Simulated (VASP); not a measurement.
# PbS (Pm-3m) in VASP: notebook

The runs below take PbS through single point, with r2SCAN.

Everything below comes from runs of VASP 6.6.1. Logs are shortened: lines on timing, memory, paths and dates and some standing lists are left out, and cuts for length are marked.

### 1 The cell of the first run

The structure is cubic, space group Pm-3m (No. 221). The conventional cell has a = 3.635 Å, b = 3.635 Å, c = 3.635 Å, α = 90.00°, β = 90.00°, γ = 90.00°. Within 4.1 Å of Pb (site symmetry m-3m) lie 8 S at 3.15 Å and 6 Pb at 3.64 Å. Within 4.1 Å of S (site symmetry m-3m) lie 8 Pb at 3.15 Å and 6 S at 3.64 Å.

### 2 Single point, r2SCAN

POSCAR reads:

```
PbS
1.0
    3.6351320118      0.0000000000      0.0000000000
    0.0000000000      3.6351320118      0.0000000000
    0.0000000000      0.0000000000      3.6351320118
Pb S
1 1
Direct
    0.0000000000      0.0000000000      0.0000000000
    0.5000000000      0.5000000000      0.5000000000
```

INCAR.step1 reads:

```
PREC = Accurate
ENCUT = 550
ISMEAR = 1
SIGMA = 0.001
LREAL = F
LASPH = T
NELM = 120
NBANDS = 17
GGA = PE
ALGO = Normal
EDIFF = 1E-5
LWAVE = T
LCHARG = F
GGA_COMPAT = F
```

INCAR.step2 reads:

```
PREC = Accurate
ENCUT = 550
EDIFF = 1E-6
ISMEAR = 1
SIGMA = 0.001
LREAL = F
LASPH = T
NELM = 120
ALGO = Normal
ISIF = 2
LWAVE = F
LCHARG = T
METAGGA = R2SCAN
LMIXTAU = T
LELF = T
LVHAR = T
NBANDS = 17
ISTART = 1
GGA_COMPAT = F
```

KPOINTS reads:

```
Automatic mesh
0
Gamma
  6 6 6
```

Potentials or basis: VASP PAW PBE potentials, release 64 (Pb_d, S).

Command:

```console
$ cat potpaw_PBE.64/Pb_d/POTCAR potpaw_PBE.64/S/POTCAR > POTCAR
$ cp INCAR.step1 INCAR
$ mpirun -np 1 vasp_std > vasp.out
$ cp INCAR.step2 INCAR
$ mpirun -np 1 vasp_std > vasp.out
```

OUTCAR:

```text
PREC = Accurate
   ENCUT = 550
   EDIFF = 1E-6
   ISMEAR = 1
   LREAL = F
   LASPH = T
   NELM = 120
   ISIF = 2
   METAGGA = R2SCAN
   ISTART = 1

 ion  position               nearest neighbor table
   1  0.000  0.000  0.000-   2 3.15   2 3.15   2 3.15   2 3.15   2 3.15   2 3.15   2 3.15   2 3.15

   2  0.500  0.500  0.500-   1 3.15   1 3.15   1 3.15   1 3.15   1 3.15   1 3.15   1 3.15   1 3.15

  LATTYP: Found a simple cubic cell.
 ALAT       =     3.6351320118

  Lattice vectors:

 A1 = (   3.6351320118,   0.0000000000,   0.0000000000)
 A2 = (   0.0000000000,   3.6351320118,   0.0000000000)
 A3 = (   0.0000000000,   0.0000000000,   3.6351320118)

Analysis of symmetry for initial positions (statically):
=====================================================================
 Subroutine PRICEL returns:
 Original cell was already a primitive cell.

 Routine SETGRP: Setting up the symmetry group for a
 simple cubic supercell.

 Subroutine GETGRP returns: Found 48 space group operations
 (whereof 48 operations were pure point group operations)
 out of a pool of 48 trial point group operations.

The static configuration has the point symmetry O_h .

Analysis of symmetry for dynamics (positions and initial velocities):
=====================================================================
 Subroutine PRICEL returns:
 Original cell was already a primitive cell.

 Routine SETGRP: Setting up the symmetry group for a
 simple cubic supercell.

 Subroutine GETGRP returns: Found 48 space group operations
 (whereof 48 operations were pure point group operations)
 out of a pool of 48 trial point group operations.

The dynamic configuration has the point symmetry O_h .

 Subroutine INISYM returns: Found 48 space group operations
 (whereof 48 operations are pure point group operations),
 and found     1 'primitive' translations

----------------------------------------------------------------------------------------

                                     Primitive cell

  volume of cell :      48.0353

  direct lattice vectors                    reciprocal lattice vectors
     3.635132012  0.000000000  0.000000000     0.275093173  0.000000000  0.000000000
     0.000000000  3.635132012  0.000000000     0.000000000  0.275093173  0.000000000
     0.000000000  0.000000000  3.635132012     0.000000000  0.000000000  0.275093173

  length of vectors
     3.635132012  3.635132012  3.635132012     0.275093173  0.275093173  0.275093173

  position of ions in fractional coordinates (direct lattice)
     0.000000000  0.000000000  0.000000000
     0.500000000  0.500000000  0.500000000

  ion indices of the primitive-cell ions
   primitive index   ion index
                 1           1
                 2           2

----------------------------------------------------------------------------------------

 KPOINTS: Automatic mesh

Automatic generation of k-mesh.
 Grid dimensions read from file:
 generate k-points for:    6    6    6

 Generating k-lattice:

  Cartesian coordinates                     Fractional coordinates (reciprocal lattice)
     0.045848862  0.000000000  0.000000000     0.166666667  0.000000000  0.000000000
     0.000000000  0.045848862  0.000000000     0.000000000  0.166666667  0.000000000
     0.000000000  0.000000000  0.045848862     0.000000000  0.000000000  0.166666667

  Length of vectors
     0.045848862  0.045848862  0.045848862

  Shift w.r.t. Gamma in fractional coordinates (k-lattice)
     0.000000000  0.000000000  0.000000000

 Subroutine IBZKPT returns following result:
 ===========================================

 Found     20 irreducible k-points:

 Following reciprocal coordinates:
            Coordinates               Weight
  0.000000  0.000000  0.000000      1.000000
  0.166667  0.000000  0.000000      6.000000
  0.333333  0.000000  0.000000      6.000000
  0.500000  0.000000  0.000000      3.000000
  0.166667  0.166667  0.000000     12.000000
  0.333333  0.166667  0.000000     24.000000
[... 12 lines left out ...]
  0.500000  0.500000  0.333333      6.000000
  0.500000  0.500000  0.500000      1.000000
   k-points           NKPTS =     20   k-points in BZ     NKDIM =     20   number of bands    NBANDS=     17
   number of dos      NEDOS =    301   number of ions     NIONS =      2
   total plane-waves  NPLWV =  21952
   dimension x,y,z NGX =    28 NGY =   28 NGZ =   28
   dimension x,y,z NGXF=    56 NGYF=   56 NGZF=   56
   ions per type =               1   1
   NGX,Y,Z   is equivalent  to a cutoff of  12.81, 12.81, 12.81 a.u.
   NGXF,Y,Z  is equivalent  to a cutoff of  25.61, 25.61, 25.61 a.u.
 SYSTEM =  unknown system
   PREC   = accura    normal or accurate (medium, high low for compatibility)
   ISTART =      1    job   : 0-new  1-cont  2-samecut
   ICHARG =      0    charge: 1-file 2-atom 10-const
   ISPIN  =      1    spin polarized calculation?
   LNONCOLLINEAR =      F non collinear calculations
   LSORBIT =      F    spin-orbit coupling
   LASPH  =      T    aspherical Exc in radial PAW
   ENCUT  =  550.0 eV  40.42 Ry    6.36 a.u.   6.95  6.95  6.95*2*pi/ulx,y,z
   NELM   =    120;   NELMIN=  2; NELMDL=  0     # of ELM steps
   EDIFF  = 0.1E-05   stopping-criterion for ELM
   LREAL  =      F    real-space projection
   EDIFFG = 0.1E-04   stopping-criterion for IOM
   NSW    =      0    number of steps for IOM
   IBRION =     -1    ionic relax: 0-MD 1-quasi-New 2-CG
   NFREE  =      0    steps in history (QN), initial steepest desc. (CG)
   ISIF   =      2    stress and relaxation
   ISYM   =      2    0-nonsym 1-usesym 2-fastsym
   POTIM  = 0.5000    time-step for ionic-motion
   TEBEG  =    0.0;   TEEND  =   0.0 temperature during run
   PSTRESS=    0.0 pullay stress
   NELECT =      20.0000    total number of electrons
   NUPDOWN=      -1.0000    fix difference up-down
   EMIN   =  10.00;   EMAX   =-10.00  energy-range for DOS
   EFERMI =   0.00;   METHOD = LEGACY
   ISMEAR =     1;   SIGMA  =   0.00  broadening in eV -4-tet -1-fermi 0-gaus
   EFERMI_NEDOS =   21; number of points for ismear=-14 and -15
   IALGO  =     38    algorithm
   IMIX   =      4    mixing-type and parameters
     AMIX     =   0.40;   BMIX     =  1.00
     AMIX_MAG =   1.60;   BMIX_MAG =  1.00
  volume/ion in A,a.u.               =      24.02       162.08
  Fermi-wavevector in a.u.,A,eV,Ry     =   1.222451  2.310097 20.332348  1.494385
  Thomas-Fermi vector in A             =   2.357597
   LORBIT       =      0    0 simple, 1 ext, 2 COOP (PROOUT), +10 PAW based schemes
   METAGGA = R2SCAN    functional components
   LHFCALC =     F    Hartree Fock is set to
   AEXX    =    0.0000 exact exchange contribution
   IVDW    =     0    specifies the selected vdW correction
   LEPSILON=     F    determine dielectric tensor
   LRPA    =     F    only Hartree local field effects (RPA)
 non-spin polarized calculation
 Methfessel and Paxton  Order N= 1 SIGMA  =   0.00
  energy-cutoff  :      550.00
  volume of cell :       48.04
 maximum number of plane-waves:      1434
 NGX is ok and might be reduce to    28

 number of electron      19.9999994 magnetization

 Free energy of the ion-electron system (eV)
  ---------------------------------------------------
  ext. energy  EPLUGINS =         0.00000000
  ---------------------------------------------------
  free energy    TOTEN  =       -65.07840158 eV

  energy without entropy =      -65.07839182  energy(sigma->0) =      -65.07839833

 E-fermi :   6.1640     XC(G=0): -10.7847

 val. band max:        6.1638961823   @ k =   0.1667   0.1667   0.1667
 cond. band min:       6.6301997030   @ k =   0.5000   0.3333   0.3333
 fundamental gap:      0.4663035207
 Fermi energy:         6.1640457275

 k-point     1 :       0.0000    0.0000    0.0000
  band No.  band energies     occupation
      1     -11.4241      2.00000
      2     -11.4241      2.00000
      3     -11.2005      2.00000
      4     -11.2005      2.00000
      5     -11.2005      2.00000
      6      -7.6196      2.00000
[... 9 lines left out ...]
     16      19.5564      0.00000
     17      19.5564      0.00000

 k-point     2 :       0.1667    0.0000    0.0000
  band No.  band energies     occupation
      1     -11.4215      2.00000
      2     -11.3831      2.00000
      3     -11.2160      2.00000
      4     -11.2160      2.00000
      5     -11.1989      2.00000
      6      -7.3771      2.00000
[... 9 lines left out ...]
     16      19.4218      0.00000
     17      19.4298      0.00000

 k-point     3 :       0.3333    0.0000    0.0000
  band No.  band energies     occupation
      1     -11.4164      2.00000
      2     -11.3017      2.00000
      3     -11.2468      2.00000
      4     -11.2468      2.00000
      5     -11.1958      2.00000
      6      -6.7467      2.00000
[... 9 lines left out ...]
     16      17.3192      0.00000
     17      19.5275      0.00000

 k-point     4 :       0.5000    0.0000    0.0000
  band No.  band energies     occupation
      1     -11.4138      2.00000
      2     -11.2621      2.00000
      3     -11.2621      2.00000
      4     -11.2613      2.00000
      5     -11.1943      2.00000
      6      -6.2811      2.00000
[... 9 lines left out ...]
     16      19.5173      0.00000
     17      21.1196      0.00000
[... 263 lines left out ...]
      1     -11.3346      2.00000
      2     -11.3155      2.00000
      3     -11.2941      2.00000
      4     -11.2186      2.00000
      5     -11.1747      2.00000
      6      -5.3932      2.00000
[... 9 lines left out ...]
     16      18.9183      0.00000
     17      22.6870      0.00000

 k-point    19 :       0.5000    0.5000    0.3333
  band No.  band energies     occupation
      1     -11.3485      2.00000
      2     -11.3130      2.00000
      3     -11.3130      2.00000
      4     -11.1959      2.00000
      5     -11.1501      2.00000
      6      -5.2827      2.00000
[... 9 lines left out ...]
     16      19.9148      0.00000
     17      23.2230      0.00000

 k-point    20 :       0.5000    0.5000    0.5000
  band No.  band energies     occupation
      1     -11.3336      2.00000
      2     -11.3336      2.00000
      3     -11.3336      2.00000
      4     -11.1493      2.00000
      5     -11.1493      2.00000
      6      -5.2175      2.00000
[... 9 lines left out ...]
     16      21.0965      0.00000
     17      23.3567      0.00000

------------------------ aborting loop because EDIFF is reached ----------------------------------------

  FORCE on cell =-STRESS in cart. coord.  units (eV):
  Direction    XX          YY          ZZ          XY          YZ          ZX
  --------------------------------------------------------------------------------------
  -------------------------------------------------------------------------------------
  Total        0.0038879      0.0038879      0.0038879      0.0000000     -0.0000000      0.0000000
  in kB        0.1296770      0.1296770      0.1296770      0.0000000     -0.0000000      0.0000000
  external PRESSURE =       0.1296770 kB  Pullay stress =       0.0000000 kB

 VOLUME and BASIS-vectors are now :
 -----------------------------------------------------------------------------
  energy-cutoff  :      550.00
  volume of cell :       48.04
      direct lattice vectors                 reciprocal lattice vectors
     3.635132012  0.000000000  0.000000000     0.275093173  0.000000000  0.000000000
     0.000000000  3.635132012  0.000000000     0.000000000  0.275093173  0.000000000
     0.000000000  0.000000000  3.635132012     0.000000000  0.000000000  0.275093173

 POSITION                                       TOTAL-FORCE (eV/Angst)
 -----------------------------------------------------------------------------------
      0.00000      0.00000      0.00000         0.000000      0.000000      0.000000
      1.81757      1.81757      1.81757         0.000000      0.000000      0.000000
 -----------------------------------------------------------------------------------
    total drift:                                0.000000      0.000000      0.000000

  FREE ENERGIE OF THE ION-ELECTRON SYSTEM (eV)
  ---------------------------------------------------
  free  energy   TOTEN  =       -65.0784015845 eV

  energy  without entropy=      -65.0783918246  energy(sigma->0) =      -65.07839833
```

Run time: 40 s. Hardware: 1 thread of AMD EPYC 7R13 (Zen 3), shared host; peak memory 0.14 GiB.

What came out:

| Item | Value |
| --- | --- |
| Free energy | -65.0784 eV |
| Pressure | 0.0 GPa |
| Band gap on the k mesh | zero (bands 10 and 11 overlap by 0.31 eV) |

Levels at points of the mesh, in eV from the Fermi level:
| k point | band 7 | band 8 | band 9 | band 10 | band 11 | band 12 | band 13 | band 14 |
| --- | --- | --- | --- | --- | --- | --- | --- | --- |
| (0.00, 0.00, 0.00) | -6.82 | -1.72 | -1.72 | -1.72 | 5.97 | 5.97 | 7.03 | 7.03 |
| (0.50, 0.00, 0.00) | -9.31 | -0.55 | -0.55 | -0.09 | 0.68 | 4.22 | 4.22 | 7.21 |
| (0.50, 0.50, 0.00) | -7.46 | -4.63 | -4.63 | -0.35 | 4.60 | 4.60 | 6.31 | 7.85 |
| (0.50, 0.50, 0.50) | -6.12 | -2.54 | -2.54 | -2.54 | -0.31 | -0.31 | -0.31 | 14.93 |

Caveat: the structure was generated, so it needn't be the stable form of PbS; semilocal functionals underestimate gaps, and a narrow one can read as zero; the PAW data sets were made with another functional, which shifts forces and pressure a little; spin-orbit coupling is left out, which moves the levels of the heavy elements.

### 3 Single point, r2SCAN

POSCAR is that of step 2.

INCAR.step1 reads:

```
PREC = Accurate ; ENCUT = 550
ISMEAR = -1 ; SIGMA = 0.02
LREAL = F ; LASPH = T
NELM = 120 ; NBANDS = 17
GGA = PE ; ALGO = Normal
EDIFF = 1E-5 ; LWAVE = T
LCHARG = F ; GGA_COMPAT = F
```

INCAR.step2 reads:

```
PREC = Accurate ; ENCUT = 550
EDIFF = 1E-6 ; ISMEAR = -1
SIGMA = 0.02 ; LREAL = F
LASPH = T ; NELM = 120
ALGO = Normal ; ISIF = 2
LWAVE = F ; LCHARG = T
METAGGA = R2SCAN ; LMIXTAU = T
LELF = T ; LVHAR = T
NBANDS = 17 ; ISTART = 1
GGA_COMPAT = F
```

KPOINTS reads:

```
regular mesh
0
Gamma
  6 6 6
```

Potentials or basis: VASP PAW PBE potentials, release 64 (Pb_d, S).

Command:

```console
$ cat potpaw_PBE.64/Pb_d/POTCAR potpaw_PBE.64/S/POTCAR > POTCAR
$ cp INCAR.step1 INCAR
$ mpirun -np 1 vasp_std > vasp.out
$ cp INCAR.step2 INCAR
$ mpirun -np 1 vasp_std > vasp.out
```

OUTCAR:

```text
PREC = Accurate
   ENCUT = 550
   EDIFF = 1E-6
   ISMEAR = -1
   LREAL = F
   LASPH = T
   NELM = 120
   ISIF = 2
   METAGGA = R2SCAN
   ISTART = 1

 ion  position               nearest neighbor table
   1  0.000  0.000  0.000-   2 3.15   2 3.15   2 3.15   2 3.15   2 3.15   2 3.15   2 3.15   2 3.15

   2  0.500  0.500  0.500-   1 3.15   1 3.15   1 3.15   1 3.15   1 3.15   1 3.15   1 3.15   1 3.15

  LATTYP: Found a simple cubic cell.
 ALAT       =     3.6351320118

  Lattice vectors:

 A1 = (   3.6351320118,   0.0000000000,   0.0000000000)
 A2 = (   0.0000000000,   3.6351320118,   0.0000000000)
 A3 = (   0.0000000000,   0.0000000000,   3.6351320118)

Analysis of symmetry for initial positions (statically):
=====================================================================
 Subroutine PRICEL returns:
 Original cell was already a primitive cell.

 Routine SETGRP: Setting up the symmetry group for a
 simple cubic supercell.

 Subroutine GETGRP returns: Found 48 space group operations
 (whereof 48 operations were pure point group operations)
 out of a pool of 48 trial point group operations.

The static configuration has the point symmetry O_h .
[... 153 lines left out ...]

  energy without entropy =      -65.07837653  energy(sigma->0) =      -65.07887588

 E-fermi :   6.1743     XC(G=0): -10.7847

 val. band max:        6.1639267621   @ k =   0.1667   0.1667   0.1667
 cond. band min:       6.6301760994   @ k =   0.5000   0.3333   0.3333
 fundamental gap:      0.4662493373
 Fermi energy:         6.1743348790

 k-point     1 :       0.0000    0.0000    0.0000
  band No.  band energies     occupation
      1     -11.4241      2.00000
      2     -11.4241      2.00000
      3     -11.2006      2.00000
      4     -11.2006      2.00000
      5     -11.2006      2.00000
      6      -7.6196      2.00000
[... 377 lines left out ...]
      4     -11.1493      2.00000
      5     -11.1493      2.00000
      6      -5.2175      2.00000
[... 9 lines left out ...]
     16      21.0965      0.00000
     17      23.3568      0.00000

------------------------ aborting loop because EDIFF is reached ----------------------------------------

  FORCE on cell =-STRESS in cart. coord.  units (eV):
  Direction    XX          YY          ZZ          XY          YZ          ZX
  --------------------------------------------------------------------------------------
  -------------------------------------------------------------------------------------
  Total        0.0035936      0.0035936      0.0035936      0.0000000      0.0000000      0.0000000
  in kB        0.1198606      0.1198606      0.1198606      0.0000000      0.0000000      0.0000000
  external PRESSURE =       0.1198606 kB  Pullay stress =       0.0000000 kB

 VOLUME and BASIS-vectors are now :
 -----------------------------------------------------------------------------
  energy-cutoff  :      550.00
  volume of cell :       48.04
      direct lattice vectors                 reciprocal lattice vectors
     3.635132012  0.000000000  0.000000000     0.275093173  0.000000000  0.000000000
     0.000000000  3.635132012  0.000000000     0.000000000  0.275093173  0.000000000
     0.000000000  0.000000000  3.635132012     0.000000000  0.000000000  0.275093173

 POSITION                                       TOTAL-FORCE (eV/Angst)
 -----------------------------------------------------------------------------------
      0.00000      0.00000      0.00000         0.000000      0.000000      0.000000
      1.81757      1.81757      1.81757         0.000000      0.000000      0.000000
 -----------------------------------------------------------------------------------
    total drift:                               -0.000000      0.000000      0.000000

  FREE ENERGIE OF THE ION-ELECTRON SYSTEM (eV)
  ---------------------------------------------------
  free  energy   TOTEN  =       -65.0793752338 eV

  energy  without entropy=      -65.0783765309  energy(sigma->0) =      -65.07887588
```

OSZICAR.step1:

```text
N       E                     dE             d eps       ncg     rms          rms(c)
DAV:   1     0.159000722935E+03    0.15900E+03   -0.10059E+04   688   0.130E+03
DAV:   2     0.274156440632E+01   -0.15626E+03   -0.15078E+03   739   0.319E+02
DAV:   3    -0.864186652321E+01   -0.11383E+02   -0.11272E+02   900   0.914E+01
DAV:   4    -0.890135883199E+01   -0.25949E+00   -0.25928E+00   862   0.144E+01
DAV:   5    -0.891149440407E+01   -0.10136E-01   -0.10135E-01  1003   0.283E+00    0.439E+00
DAV:   6    -0.826130874268E+01    0.65019E+00   -0.16906E+00  1035   0.922E+00    0.314E+00
DAV:   7    -0.825438615450E+01    0.69226E-02   -0.14621E-01   783   0.194E+00    0.187E+00
DAV:   8    -0.825181884441E+01    0.25673E-02   -0.17121E-02   779   0.131E+00    0.335E-01
DAV:   9    -0.825135999596E+01    0.45885E-03   -0.27119E-03   989   0.409E-01    0.940E-02
DAV:  10    -0.825145660476E+01   -0.96609E-04   -0.24571E-04   810   0.922E-02    0.893E-02
DAV:  11    -0.825144333172E+01    0.13273E-04   -0.43705E-05   854   0.688E-02    0.132E-02
DAV:  12    -0.825144326201E+01    0.69707E-07   -0.97742E-07   396   0.101E-02
   1 F= -.82514433E+01 E0= -.82509493E+01  d E =-.988011E-03
```

It took 40 s on 1 thread of AMD EPYC 7R13 (Zen 3), shared host; peak memory 0.14 GiB.

Results:

```
Free energy            : -65.0794 eV
Pressure               : 0.0 GPa
Band gap on the k mesh : zero (bands 10 and 11 overlap by 0.31 eV)
```

Caveat: the structure was generated, so it needn't be the stable form of PbS; semilocal functionals underestimate gaps, and a narrow one can read as zero; the PAW data sets were made with another functional, which shifts forces and pressure a little; spin-orbit coupling is left out, which moves the levels of the heavy elements.

The gap in the log of VASP goes by the Fermi energy; the results here count the filled bands.